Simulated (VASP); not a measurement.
# Pt (Fm-3m) in VASP: further runs

Runs on Pt. Level: PBE. Tasks: single point.

Program: VASP 6.6.1. These are calculated values, not measurements. Logs are shortened: lines on timing, memory, paths and dates and some standing lists are left out, and cuts for length are marked.

### Step 1. The cell of the first run

It takes space group Fm-3m (No. 225, cubic). The conventional cell has a = 3.863 Å, b = 3.863 Å, c = 3.863 Å, α = 90.00°, β = 90.00°, γ = 90.00°. Pt (site symmetry m-3m) has 12 Pt at 2.73 Å within 3.6 Å.

### Step 2. Single point, PBE

Input file INCAR:

```
ALGO = Normal ; EDIFF = 1E-6
ENCUT = 500 ; GGA = PE
GGA_COMPAT = False ; ISIF = 2
ISMEAR = -1 ; LASPH = True
LCHARG = False ; LREAL = False
LWAVE = False ; NBANDS = 11
NELM = 120 ; PREC = Accurate
SIGMA = 0.05
```

Input file KPOINTS:

```
k-points
0
Gamma
  24 24 24
```

Input file POSCAR:

```
Pt
1.0
    0.0000000000      1.9313276595      1.9313276595
    1.9313276595      0.0000000000      1.9313276595
    1.9313276595      1.9313276595      0.0000000000
Pt
1
Direct
    0.0000000000      0.0000000000      0.0000000000
```

Potentials or basis: VASP PAW PBE potentials, release 64 (Pt).

On the command line:

```console
$ cat potpaw_PBE.64/Pt/POTCAR > POTCAR
$ mpirun -np 1 vasp_std > vasp.out
```

OUTCAR:

```text
EDIFF = 1E-6
   ENCUT = 500
   GGA = PE
   ISIF = 2
   ISMEAR = -1
   LASPH = True
   LREAL = False
   NELM = 120
   PREC = Accurate

 ion  position               nearest neighbor table
   1  0.000  0.000  0.000-

  LATTYP: Found a face centered cubic cell.
 ALAT       =     3.8626553190

  Lattice vectors:

 A1 = (   0.0000000000,   1.9313276595,   1.9313276595)
 A2 = (   1.9313276595,   0.0000000000,   1.9313276595)
 A3 = (   1.9313276595,   1.9313276595,   0.0000000000)

Analysis of symmetry for initial positions (statically):
=====================================================================
 Subroutine PRICEL returns:
 Original cell was already a primitive cell.

 Routine SETGRP: Setting up the symmetry group for a
 face centered cubic supercell.

 Subroutine GETGRP returns: Found 48 space group operations
 (whereof 48 operations were pure point group operations)
 out of a pool of 48 trial point group operations.

The static configuration has the point symmetry O_h .

Analysis of symmetry for dynamics (positions and initial velocities):
=====================================================================
 Subroutine PRICEL returns:
 Original cell was already a primitive cell.

 Routine SETGRP: Setting up the symmetry group for a
 face centered cubic supercell.

 Subroutine GETGRP returns: Found 48 space group operations
 (whereof 48 operations were pure point group operations)
 out of a pool of 48 trial point group operations.

The dynamic configuration has the point symmetry O_h .

 Subroutine INISYM returns: Found 48 space group operations
 (whereof 48 operations are pure point group operations),
 and found     1 'primitive' translations

----------------------------------------------------------------------------------------

                                     Primitive cell

  volume of cell :      14.4078

  direct lattice vectors                    reciprocal lattice vectors
     0.000000000  1.931327659  1.931327659    -0.258889266  0.258889266  0.258889266
     1.931327659  0.000000000  1.931327659     0.258889266 -0.258889266  0.258889266
     1.931327659  1.931327659  0.000000000     0.258889266  0.258889266 -0.258889266

  length of vectors
     2.731309769  2.731309769  2.731309769     0.448409362  0.448409362  0.448409362

  position of ions in fractional coordinates (direct lattice)
     0.000000000  0.000000000  0.000000000

  ion indices of the primitive-cell ions
   primitive index   ion index
                 1           1

----------------------------------------------------------------------------------------

 KPOINTS: k-points

Automatic generation of k-mesh.
 Grid dimensions read from file:
 generate k-points for:   24   24   24

 Generating k-lattice:

  Cartesian coordinates                     Fractional coordinates (reciprocal lattice)
    -0.010787053  0.010787053  0.010787053     0.041666667  0.000000000  0.000000000
     0.010787053 -0.010787053  0.010787053     0.000000000  0.041666667  0.000000000
     0.010787053  0.010787053 -0.010787053     0.000000000  0.000000000  0.041666667

  Length of vectors
     0.018683723  0.018683723  0.018683723

  Shift w.r.t. Gamma in fractional coordinates (k-lattice)
     0.000000000  0.000000000  0.000000000

 Subroutine IBZKPT returns following result:
 ===========================================

 Found    413 irreducible k-points:

 Following reciprocal coordinates:
            Coordinates               Weight
  0.000000  0.000000  0.000000      1.000000
  0.041667  0.000000  0.000000      8.000000
  0.083333  0.000000  0.000000      8.000000
  0.125000  0.000000  0.000000      8.000000
  0.166667  0.000000  0.000000      8.000000
  0.208333  0.000000  0.000000      8.000000
[... 16 lines left out ...]
  0.416667  0.041667  0.000000     24.000000
  0.458333  0.041667  0.000000     24.000000
 [... further k-points ...]
   k-points           NKPTS =    413   k-points in BZ     NKDIM =    413   number of bands    NBANDS=     11
   number of dos      NEDOS =    301   number of ions     NIONS =      1
   total plane-waves  NPLWV =   8000
   dimension x,y,z NGX =    20 NGY =   20 NGZ =   20
   dimension x,y,z NGXF=    40 NGYF=   40 NGZF=   40
   ions per type =               1
   NGX,Y,Z   is equivalent  to a cutoff of  12.17, 12.17, 12.17 a.u.
   NGXF,Y,Z  is equivalent  to a cutoff of  24.35, 24.35, 24.35 a.u.
 SYSTEM =  unknown system
   PREC   = accura    normal or accurate (medium, high low for compatibility)
   ISTART =      0    job   : 0-new  1-cont  2-samecut
   ICHARG =      2    charge: 1-file 2-atom 10-const
   ISPIN  =      1    spin polarized calculation?
   LNONCOLLINEAR =      F non collinear calculations
   LSORBIT =      F    spin-orbit coupling
   LASPH  =      T    aspherical Exc in radial PAW
   ENCUT  =  500.0 eV  36.75 Ry    6.06 a.u.   4.98  4.98  4.98*2*pi/ulx,y,z
   NELM   =    120;   NELMIN=  2; NELMDL= -5     # of ELM steps
   EDIFF  = 0.1E-05   stopping-criterion for ELM
   LREAL  =      F    real-space projection
   EDIFFG = 0.1E-04   stopping-criterion for IOM
   NSW    =      0    number of steps for IOM
   IBRION =     -1    ionic relax: 0-MD 1-quasi-New 2-CG
   NFREE  =      0    steps in history (QN), initial steepest desc. (CG)
   ISIF   =      2    stress and relaxation
   ISYM   =      2    0-nonsym 1-usesym 2-fastsym
   POTIM  = 0.5000    time-step for ionic-motion
   TEBEG  =    0.0;   TEEND  =   0.0 temperature during run
   PSTRESS=    0.0 pullay stress
   NELECT =      10.0000    total number of electrons
   NUPDOWN=      -1.0000    fix difference up-down
   EMIN   =  10.00;   EMAX   =-10.00  energy-range for DOS
   EFERMI =   0.00;   METHOD = LEGACY
   ISMEAR =    -1;   SIGMA  =   0.05  broadening in eV -4-tet -1-fermi 0-gaus
   EFERMI_NEDOS =   21; number of points for ismear=-14 and -15
   IALGO  =     38    algorithm
   IMIX   =      4    mixing-type and parameters
     AMIX     =   0.40;   BMIX     =  1.00
     AMIX_MAG =   1.60;   BMIX_MAG =  1.00
  volume/ion in A,a.u.               =      14.41        97.23
  Fermi-wavevector in a.u.,A,eV,Ry     =   1.449469  2.739099 28.585294  2.100960
  Thomas-Fermi vector in A             =   2.567192
   LORBIT       =      0    0 simple, 1 ext, 2 COOP (PROOUT), +10 PAW based schemes
   GGA     = PE    functional components
   LHFCALC =     F    Hartree Fock is set to
   AEXX    =    0.0000 exact exchange contribution
   IVDW    =     0    specifies the selected vdW correction
   LEPSILON=     F    determine dielectric tensor
   LRPA    =     F    only Hartree local field effects (RPA)
 non-spin polarized calculation
  energy-cutoff  :      500.00
  volume of cell :       14.41
 maximum number of plane-waves:       380
   NGX =  9   NGY =  9   NGZ =  9

 number of electron      10.0000000 magnetization

 number of electron       9.9999999 magnetization

 Free energy of the ion-electron system (eV)
  ---------------------------------------------------
  ext. energy  EPLUGINS =         0.00000000
  ---------------------------------------------------
  free energy    TOTEN  =        -6.01863866 eV

  energy without entropy =       -6.00334273  energy(sigma->0) =       -6.01099070

 E-fermi :  12.1639     XC(G=0): -13.7666

 val. band max:       12.1546327970   @ k =   0.4583   0.3333   0.0417
 cond. band min:      12.1648735150   @ k =  -0.4583   0.2083   0.0000
 fundamental gap:      0.0102407180
 Fermi energy:        12.1638841468

 k-point     1 :       0.0000    0.0000    0.0000
  band No.  band energies     occupation
      1       1.4251      2.00000
      2       8.0880      2.00000
      3       8.0880      2.00000
      4       8.0880      2.00000
      5      10.4126      2.00000
      6      10.4126      2.00000
      7      26.6621      0.00000
      8      31.8911      0.00000
      9      31.8911      0.00000
     10      31.8911      0.00000
     11      37.4059      0.00000

 k-point     2 :       0.0417    0.0000    0.0000
  band No.  band energies     occupation
      1       1.4987      2.00000
      2       8.0530      2.00000
      3       8.1184      2.00000
      4       8.1184      2.00000
      5      10.3943      2.00000
      6      10.3943      2.00000
      7      26.7819      0.00000
      8      31.4911      0.00000
      9      32.0078      0.00000
     10      32.0078      0.00000
     11      37.8674      0.00000

 k-point     3 :       0.0833    0.0000    0.0000
  band No.  band energies     occupation
      1       1.7156      2.00000
      2       7.9564      2.00000
      3       8.2032      2.00000
      4       8.2032      2.00000
      5      10.3480      2.00000
      6      10.3480      2.00000
      7      27.1245      0.00000
      8      30.5585      0.00000
      9      32.3525      0.00000
     10      32.3525      0.00000
     11      38.8685      0.00000

 k-point     4 :       0.1250    0.0000    0.0000
  band No.  band energies     occupation
      1       2.0635      2.00000
      2       7.8234      2.00000
      3       8.3222      2.00000
      4       8.3222      2.00000
      5      10.2994      2.00000
      6      10.2994      2.00000
      7      27.6350      0.00000
      8      29.4275      0.00000
      9      32.9084      0.00000
     10      32.9084      0.00000
     11      39.0688      0.00000

 k-point     5 :       0.1667    0.0000    0.0000
  band No.  band energies     occupation
      1       2.5178      2.00000
      2       7.6951      2.00000
      3       8.4375      2.00000
      4       8.4375      2.00000
      5      10.2930      2.00000
      6      10.2930      2.00000
      7      28.1766      0.00000
      8      28.2599      0.00000
      9      33.6461      0.00000
     10      33.6461      0.00000
     11      37.7506      0.00000
[... 211 lines left out ...]
 k-point    21 :       0.3333    0.0417    0.0000
  band No.  band energies     occupation
      1       4.2014      2.00000
      2       8.2354      2.00000
      3       8.3273      2.00000
      4       8.3947      2.00000
      5      11.0437      2.00000
      6      11.3720      2.00000
      7      23.3640      0.00000
      8      27.8759      0.00000
      9      33.5004      0.00000
     10      34.6745      0.00000
     11      37.3093      0.00000

 k-point    22 :       0.3750    0.0417    0.0000
  band No.  band energies     occupation
      1       4.3537      2.00000
      2       8.1613      2.00000
      3       8.2826      2.00000
      4       8.9930      2.00000
      5      11.5039      2.00000
      6      11.7090      1.99978
      7      21.8284      0.00000
      8      27.2816      0.00000
      9      32.6476      0.00000
     10      33.5731      0.00000
     11      38.5621      0.00000

 k-point    23 :       0.4167    0.0417    0.0000
  band No.  band energies     occupation
      1       4.4047      2.00000
      2       8.0588      2.00000
      3       8.1813      2.00000
      4       9.8178      2.00000
      5      11.9775      1.95307
      6      11.9922      1.93743
      7      20.3474      0.00000
      8      26.8136      0.00000
      9      31.9351      0.00000
     10      32.5674      0.00000
     11      39.7632      0.00000

 k-point    24 :       0.4583    0.0417    0.0000
  band No.  band energies     occupation
      1       4.4111      2.00000
      2       7.9898      2.00000
      3       8.1059      2.00000
      4      10.5470      2.00000
      5      12.1750      0.88948
      6      12.4337      0.00902
      7      19.1046      0.00000
      8      26.5074      0.00000
      9      31.4900      0.00000
     10      31.8048      0.00000
     11      40.6158      0.00000

 [... further k-points ...]

------------------------ aborting loop because EDIFF is reached ----------------------------------------

  FORCE on cell =-STRESS in cart. coord.  units (eV):
  Direction    XX          YY          ZZ          XY          YZ          ZX
  --------------------------------------------------------------------------------------
  -------------------------------------------------------------------------------------
  Total        2.2491334      2.2491334      2.2491334      0.0000000      0.0000000      0.0000000
  in kB      250.1081960    250.1081960    250.1081960      0.0000000      0.0000000      0.0000000
  external PRESSURE =     250.1081960 kB  Pullay stress =       0.0000000 kB

 VOLUME and BASIS-vectors are now :
 -----------------------------------------------------------------------------
  energy-cutoff  :      500.00
  volume of cell :       14.41
      direct lattice vectors                 reciprocal lattice vectors
     0.000000000  1.931327659  1.931327659    -0.258889266  0.258889266  0.258889266
     1.931327659  0.000000000  1.931327659     0.258889266 -0.258889266  0.258889266
     1.931327659  1.931327659  0.000000000     0.258889266  0.258889266 -0.258889266

 POSITION                                       TOTAL-FORCE (eV/Angst)
 -----------------------------------------------------------------------------------
      0.00000      0.00000      0.00000         0.000000      0.000000      0.000000
 -----------------------------------------------------------------------------------
    total drift:                                0.000000     -0.000000     -0.000000

  FREE ENERGIE OF THE ION-ELECTRON SYSTEM (eV)
  ---------------------------------------------------
  free  energy   TOTEN  =        -6.0186386587 eV

  energy  without entropy=       -6.0033427349  energy(sigma->0) =       -6.01099070
```

It took 61 s on 1 thread of Intel Xeon (Emerald Rapids), shared host; peak memory 0.18 GiB.

What came out:

```
Free energy            : -6.0186 eV
Pressure               : 25.0 GPa
Band gap on the k mesh : zero (bands 5 and 6 overlap by 2.42 eV)
```

Levels at points of the mesh, in eV from the Fermi level:
| k point | band 3 | band 4 | band 5 | band 6 | band 7 | band 8 |
| --- | --- | --- | --- | --- | --- | --- |
| (0.00, 0.00, 0.00) | -4.08 | -4.08 | -1.75 | -1.75 | 14.50 | 19.73 |
| (0.50, 0.00, 0.00) | -4.15 | -0.66 | 0.06 | 0.06 | 6.21 | 14.08 |
| (0.50, 0.50, 0.00) | 0.02 | 0.55 | 0.55 | 1.70 | 9.40 | 11.54 |

Caveat: the cell stands under pressure; spin-orbit coupling is left out, which moves the levels of the heavy elements.

### Step 3. Single point, PBE

This run uses another cell than the first one, of 14.87 Å³/atom.

Input file INCAR:

```
SYSTEM = Pt
PREC = Accurate
ENCUT = 500
EDIFF = 1E-6
ISMEAR = -1
SIGMA = 0.05
LREAL = .False.
LASPH = .True.
NELM = 120
ALGO = Normal
ISIF = 2
LWAVE = .False.
LCHARG = .False.
GGA = PE
NBANDS = 11
GGA_COMPAT = .False.
```

Input file KPOINTS:

```
Automatic mesh
0
Gamma
  24 24 24
  0 0 0
```

Input file POSCAR:

```
Pt
1.0
    0.0000000000      1.9516589184      1.9516589184
    1.9516589184      0.0000000000      1.9516589184
    1.9516589184      1.9516589184      0.0000000000
Pt
1
Direct
    0.0000000000      0.0000000000      0.0000000000
```

Potentials or basis: VASP PAW PBE potentials, release 64 (Pt).

On the command line:

```console
$ cat potpaw_PBE.64/Pt/POTCAR > POTCAR
$ mpirun -np 1 vasp_std > vasp.out
```

Run time: 92 s. Hardware: 1 thread of Intel Xeon 8481C, shared host; peak memory 0.18 GiB.

The run converged. Its results:

```
Free energy            : -6.0745 eV
Pressure               : 14.0 GPa
Band gap on the k mesh : zero (bands 5 and 6 overlap by 2.29 eV)
```

Levels at points of the mesh, in eV from the Fermi level:
```
           k point  band 2  band 3  band 4  band 5  band 6  band 7  band 8  band 9
(0.00, 0.00, 0.00)   -3.87   -3.87   -3.87   -1.66   -1.66   14.60   19.65   19.65
(0.50, 0.00, 0.00)   -3.94   -3.94   -0.53    0.05    0.05    5.96   14.18   19.09
(0.50, 0.50, 0.00)   -6.77    0.01    0.51    0.51    1.76    9.05   11.45   11.45
```

Caveat: the cell stands under pressure; spin-orbit coupling is left out, which moves the levels of the heavy elements.
